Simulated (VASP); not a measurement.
# Na7Bi (Fm-3m) in VASP: relaxation of cell and atoms with PBE

Aim: the relaxation of cell and atoms of Na7Bi with PBE.

Everything below comes from runs of VASP 6.6.1. Logs are shortened: lines on timing, memory, paths and dates and some standing lists are left out, and cuts for length are marked.

## (1) The cell of the first run

Symmetry: Fm-3m, No. 225, cubic system. Conventional cell: a = 10.163 Å, b = 10.163 Å, c = 10.163 Å, α = 90.00°, β = 90.00°, γ = 90.00°. Na (site symmetry mmm) has 10 Na at 3.59 Å and 2 Bi at 3.59 Å within 4.7 Å. Na (site symmetry m-3m) has 12 Na at 3.59 Å within 4.7 Å. Within 4.7 Å of Bi (site symmetry m-3m) lie 12 Na at 3.59 Å.

The cell was generated, and may not be a known phase.

## (2) Relaxation of cell and atoms, PBE

The input, INCAR:

```
  PREC = Accurate
  ENCUT = 600
  EDIFF = 1E-6
  ISMEAR = 0
  SIGMA = 0.1
  LREAL = False
  LASPH = True
  NELM = 80
  ALGO = Fast
  ISIF = 3
  LWAVE = False
  LCHARG = False
  GGA = PE
  IBRION = 2
  NSW = 100
  EDIFFG = -0.01
```

The input, KPOINTS:

```
Automatic mesh
0
Gamma
  6 6 6
```

The input, POSCAR:

```
Na7Bi
1.0
    0.0000000000      5.0813389000      5.0813389000
    5.0813389000      0.0000000000      5.0813389000
    5.0813389000      5.0813389000      0.0000000000
Na Bi
7 1
Direct
    0.5000000000      0.0000000000      0.0000000000
    0.0000000000      0.5000000000      0.5000000000
    0.0000000000      0.5000000000      0.0000000000
    0.5000000000      0.0000000000      0.5000000000
    0.0000000000      0.0000000000      0.5000000000
    0.5000000000      0.5000000000      0.0000000000
    0.5000000000      0.5000000000      0.5000000000
    0.0000000000      0.0000000000      0.0000000000
```

Potentials or basis: VASP PAW PBE potentials, release 64 (Na_pv, Bi_d).

The run is started by

```bash
$ cat potpaw_PBE.64/Na_pv/POTCAR potpaw_PBE.64/Bi_d/POTCAR > POTCAR
$ mpirun -np 1 vasp_std > vasp.out
```

OUTCAR:

```text
PREC = Accurate
   ENCUT = 600
   EDIFF = 1E-6
   ISMEAR = 0
   LREAL = False
   LASPH = True
   NELM = 80
   ISIF = 3
   GGA = PE
   IBRION = 2
   NSW = 100
   EDIFFG = -0.01

 ion  position               nearest neighbor table
   1  0.500  0.000  0.000-
   2  0.000  0.500  0.500-
   3  0.000  0.500  0.000-
   4  0.500  0.000  0.500-
   5  0.000  0.000  0.500-
   6  0.500  0.500  0.000-
   7  0.500  0.500  0.500-
   8  0.000  0.000  0.000-

  LATTYP: Found a face centered cubic cell.
 ALAT       =    10.1626778000

  Lattice vectors:

 A1 = (   0.0000000000,   5.0813389000,   5.0813389000)
 A2 = (   5.0813389000,   0.0000000000,   5.0813389000)
 A3 = (   5.0813389000,   5.0813389000,   0.0000000000)

Analysis of symmetry for initial positions (statically):
=====================================================================
 Subroutine PRICEL returns:
 Original cell was already a primitive cell.

 Routine SETGRP: Setting up the symmetry group for a
 face centered cubic supercell.

 Subroutine GETGRP returns: Found 48 space group operations
 (whereof 48 operations were pure point group operations)
 out of a pool of 48 trial point group operations.

The static configuration has the point symmetry O_h .

Analysis of symmetry for dynamics (positions and initial velocities):
=====================================================================
 Subroutine PRICEL returns:
 Original cell was already a primitive cell.

 Routine SETGRP: Setting up the symmetry group for a
 face centered cubic supercell.

 Subroutine GETGRP returns: Found 48 space group operations
 (whereof 48 operations were pure point group operations)
 out of a pool of 48 trial point group operations.

The dynamic configuration has the point symmetry O_h .

 Subroutine INISYM returns: Found 48 space group operations
 (whereof 48 operations are pure point group operations),
 and found     1 'primitive' translations

----------------------------------------------------------------------------------------

                                     Primitive cell

  volume of cell :     262.4004

  direct lattice vectors                    reciprocal lattice vectors
     0.000000000  5.081338900  5.081338900    -0.098399262  0.098399262  0.098399262
     5.081338900  0.000000000  5.081338900     0.098399262 -0.098399262  0.098399262
     5.081338900  5.081338900  0.000000000     0.098399262  0.098399262 -0.098399262

  length of vectors
     7.186098387  7.186098387  7.186098387     0.170432522  0.170432522  0.170432522

  position of ions in fractional coordinates (direct lattice)
     0.500000000  0.000000000  0.000000000
     0.000000000  0.500000000  0.500000000
     0.000000000  0.500000000  0.000000000
     0.500000000  0.000000000  0.500000000
     0.000000000  0.000000000  0.500000000
     0.500000000  0.500000000  0.000000000
     0.500000000  0.500000000  0.500000000
     0.000000000  0.000000000  0.000000000

  ion indices of the primitive-cell ions
   primitive index   ion index
                 1           1
                 2           2
                 3           3
                 4           4
                 5           5
                 6           6
                 7           7
                 8           8

----------------------------------------------------------------------------------------

 KPOINTS: Automatic mesh

Automatic generation of k-mesh.
 Grid dimensions read from file:
 generate k-points for:    6    6    6

 Generating k-lattice:

  Cartesian coordinates                     Fractional coordinates (reciprocal lattice)
    -0.016399877  0.016399877  0.016399877     0.166666667  0.000000000  0.000000000
     0.016399877 -0.016399877  0.016399877     0.000000000  0.166666667  0.000000000
     0.016399877  0.016399877 -0.016399877     0.000000000  0.000000000  0.166666667

  Length of vectors
     0.028405420  0.028405420  0.028405420

  Shift w.r.t. Gamma in fractional coordinates (k-lattice)
     0.000000000  0.000000000  0.000000000

 Subroutine IBZKPT returns following result:
 ===========================================

 Found     16 irreducible k-points:

 Following reciprocal coordinates:
            Coordinates               Weight
  0.000000  0.000000  0.000000      1.000000
  0.166667  0.000000  0.000000      8.000000
  0.333333  0.000000  0.000000      8.000000
  0.500000  0.000000  0.000000      4.000000
  0.166667  0.166667  0.000000      6.000000
  0.333333  0.166667  0.000000     24.000000
[... 8 lines left out ...]
 -0.333333  0.333333  0.166667     24.000000
 -0.333333  0.500000  0.166667     12.000000
   k-points           NKPTS =     16   k-points in BZ     NKDIM =     16   number of bands    NBANDS=     38
   number of dos      NEDOS =    301   number of ions     NIONS =      8
   total plane-waves  NPLWV = 216000
   dimension x,y,z NGX =    60 NGY =   60 NGZ =   60
   dimension x,y,z NGXF=   120 NGYF=  120 NGZF=  120
   ions per type =               7   1
   NGX,Y,Z   is equivalent  to a cutoff of  13.88, 13.88, 13.88 a.u.
   NGXF,Y,Z  is equivalent  to a cutoff of  27.76, 27.76, 27.76 a.u.
 SYSTEM =  unknown system
   PREC   = accura    normal or accurate (medium, high low for compatibility)
   ISTART =      0    job   : 0-new  1-cont  2-samecut
   ICHARG =      2    charge: 1-file 2-atom 10-const
   ISPIN  =      1    spin polarized calculation?
   LNONCOLLINEAR =      F non collinear calculations
   LSORBIT =      F    spin-orbit coupling
   LASPH  =      T    aspherical Exc in radial PAW
   ENCUT  =  600.0 eV  44.10 Ry    6.64 a.u.  14.35 14.35 14.35*2*pi/ulx,y,z
   NELM   =     80;   NELMIN=  2; NELMDL= -5     # of ELM steps
   EDIFF  = 0.1E-05   stopping-criterion for ELM
   LREAL  =      F    real-space projection
   EDIFFG = -.1E-01   stopping-criterion for IOM
   NSW    =    100    number of steps for IOM
   IBRION =      2    ionic relax: 0-MD 1-quasi-New 2-CG
   NFREE  =      1    steps in history (QN), initial steepest desc. (CG)
   ISIF   =      3    stress and relaxation
   ISYM   =      2    0-nonsym 1-usesym 2-fastsym
   POTIM  = 0.5000    time-step for ionic-motion
   TEBEG  =    0.0;   TEEND  =   0.0 temperature during run
   PSTRESS=    0.0 pullay stress
   NELECT =      64.0000    total number of electrons
   NUPDOWN=      -1.0000    fix difference up-down
   EMIN   =  10.00;   EMAX   =-10.00  energy-range for DOS
   EFERMI =   0.00;   METHOD = LEGACY
   ISMEAR =     0;   SIGMA  =   0.10  broadening in eV -4-tet -1-fermi 0-gaus
   EFERMI_NEDOS =   21; number of points for ismear=-14 and -15
   IALGO  =     68    algorithm
   IMIX   =      4    mixing-type and parameters
     AMIX     =   0.40;   BMIX     =  1.00
     AMIX_MAG =   1.60;   BMIX_MAG =  1.00
  volume/ion in A,a.u.               =      32.80       221.35
  Fermi-wavevector in a.u.,A,eV,Ry     =   1.022853  1.932912 14.234807  1.046229
  Thomas-Fermi vector in A             =   2.156555
   LORBIT       =      0    0 simple, 1 ext, 2 COOP (PROOUT), +10 PAW based schemes
   GGA     = PE    functional components
   LHFCALC =     F    Hartree Fock is set to
   AEXX    =    0.0000 exact exchange contribution
   IVDW    =     0    specifies the selected vdW correction
   LEPSILON=     F    determine dielectric tensor
   LRPA    =     F    only Hartree local field effects (RPA)
 conjugate gradient relaxation of ions
 non-spin polarized calculation
 RMM-DIIS sequential band-by-band and
 Gauss-broadening in eV      SIGMA  =   0.10
  energy-cutoff  :      600.00
  volume of cell :      262.40
 maximum number of plane-waves:      8801
 NGX is ok and might be reduce to    60

 number of electron      63.9999971 magnetization

 Free energy of the ion-electron system (eV)
  ---------------------------------------------------
  ext. energy  EPLUGINS =         0.00000000
  ---------------------------------------------------
  free energy    TOTEN  =       -13.88505451 eV

  energy without entropy =      -13.86515053  energy(sigma->0) =      -13.87510252

 E-fermi :   1.4339     XC(G=0):  -7.2151

 val. band max:        1.4238730050   @ k =   0.3333   0.1667   0.0000
 cond. band min:       1.4449225649   @ k =   0.1667   0.1667   0.0000
 fundamental gap:      0.0210495598
 Fermi energy:         1.4339383156

 k-point     1 :       0.0000    0.0000    0.0000
  band No.  band energies     occupation
      1     -23.4700      2.00000
      2     -23.4700      2.00000
      3     -23.4700      2.00000
      4     -23.4590      2.00000
      5     -23.4358      2.00000
      6     -23.4358      2.00000
[... 30 lines left out ...]
     37       2.8332      0.00000
     38       2.8332      0.00000

 k-point     2 :       0.1667    0.0000    0.0000
  band No.  band energies     occupation
      1     -23.4688      2.00000
      2     -23.4688      2.00000
      3     -23.4673      2.00000
      4     -23.4570      2.00000
      5     -23.4376      2.00000
      6     -23.4347      2.00000
[... 30 lines left out ...]
     37       2.8989      0.00000
     38       3.4051      0.00000

 k-point     3 :       0.3333    0.0000    0.0000
  band No.  band energies     occupation
      1     -23.4661      2.00000
      2     -23.4661      2.00000
      3     -23.4604      2.00000
      4     -23.4517      2.00000
      5     -23.4424      2.00000
      6     -23.4321      2.00000
[... 30 lines left out ...]
     37       3.4759      0.00000
[... 453 lines left out ...]
 k-point    15 :      -0.3333    0.3333    0.1667
  band No.  band energies     occupation
      1     -23.4618      2.00000
      2     -23.4595      2.00000
      3     -23.4554      2.00000
      4     -23.4460      2.00000
      5     -23.4420      2.00000
      6     -23.4379      2.00000
[... 30 lines left out ...]
     37       4.3545      0.00000
     38       4.3796      0.00000

 k-point    16 :      -0.3333    0.5000    0.1667
  band No.  band energies     occupation
      1     -23.4601      2.00000
      2     -23.4586      2.00000
      3     -23.4552      2.00000
      4     -23.4423      2.00000
      5     -23.4420      2.00000
      6     -23.4398      2.00000
[... 30 lines left out ...]
     37       3.7637      0.00000
     38       4.7873      0.00000

------------------------ aborting loop because EDIFF is reached ----------------------------------------

  FORCE on cell =-STRESS in cart. coord.  units (eV):
  Direction    XX          YY          ZZ          XY          YZ          ZX
  --------------------------------------------------------------------------------------
  -------------------------------------------------------------------------------------
  Total       -0.0042917     -0.0042917     -0.0042917      0.0000000      0.0000000      0.0000000
  in kB       -0.0262046     -0.0262046     -0.0262046      0.0000000      0.0000000      0.0000000
  external PRESSURE =      -0.0262046 kB  Pullay stress =       0.0000000 kB

 VOLUME and BASIS-vectors are now :
 -----------------------------------------------------------------------------
  energy-cutoff  :      600.00
  volume of cell :      262.40
      direct lattice vectors                 reciprocal lattice vectors
     0.000000000  5.081338900  5.081338900    -0.098399262  0.098399262  0.098399262
     5.081338900  0.000000000  5.081338900     0.098399262 -0.098399262  0.098399262
     5.081338900  5.081338900  0.000000000     0.098399262  0.098399262 -0.098399262

 POSITION                                       TOTAL-FORCE (eV/Angst)
 -----------------------------------------------------------------------------------
      0.00000      2.54067      2.54067        -0.000000      0.000000     -0.000000
      5.08134      2.54067      2.54067        -0.000000      0.000000      0.000000
      2.54067      0.00000      2.54067        -0.000000     -0.000000      0.000000
      2.54067      5.08134      2.54067         0.000000      0.000000      0.000000
      2.54067      2.54067      0.00000         0.000000     -0.000000     -0.000000
      2.54067      2.54067      5.08134         0.000000     -0.000000     -0.000000
      5.08134      5.08134      5.08134        -0.000000     -0.000000     -0.000000
      0.00000      0.00000      0.00000        -0.000000     -0.000000     -0.000000
 -----------------------------------------------------------------------------------
    total drift:                               -0.000000     -0.000000      0.000000

  FREE ENERGIE OF THE ION-ELECTRON SYSTEM (eV)
  ---------------------------------------------------
  free  energy   TOTEN  =       -13.8850545131 eV

  energy  without entropy=      -13.8651505327  energy(sigma->0) =      -13.87510252

 reached required accuracy - stopping structural energy minimisation
```

It took 3.5 min on 1 thread of Intel Xeon 8481C, shared host; peak memory 0.56 GiB.

What came out:

```
Free energy             : -13.8851 eV
Pressure after relaxing : 0.0 GPa
Band gap on the k mesh  : zero (bands 32 and 33 overlap by 0.61 eV)
```

Final structure:
```
Na Bi
1.0
     0.00000    5.08134    5.08134
     5.08134    0.00000    5.08134
     5.08134    5.08134    0.00000
Na Bi
7 1
Direct
  0.50000 0.00000 0.00000
  0.00000 0.50000 0.50000
  0.00000 0.50000 0.00000
  0.50000 0.00000 0.50000
  0.00000 0.00000 0.50000
  0.50000 0.50000 0.00000
  0.50000 0.50000 0.50000
  0.00000 0.00000 0.00000
```

Caveat: the relaxation stopped at its first step, so nothing moved; spin-orbit coupling is left out, which moves the levels of the heavy elements.

The gap in the log of VASP goes by the Fermi energy; the results here count the filled bands.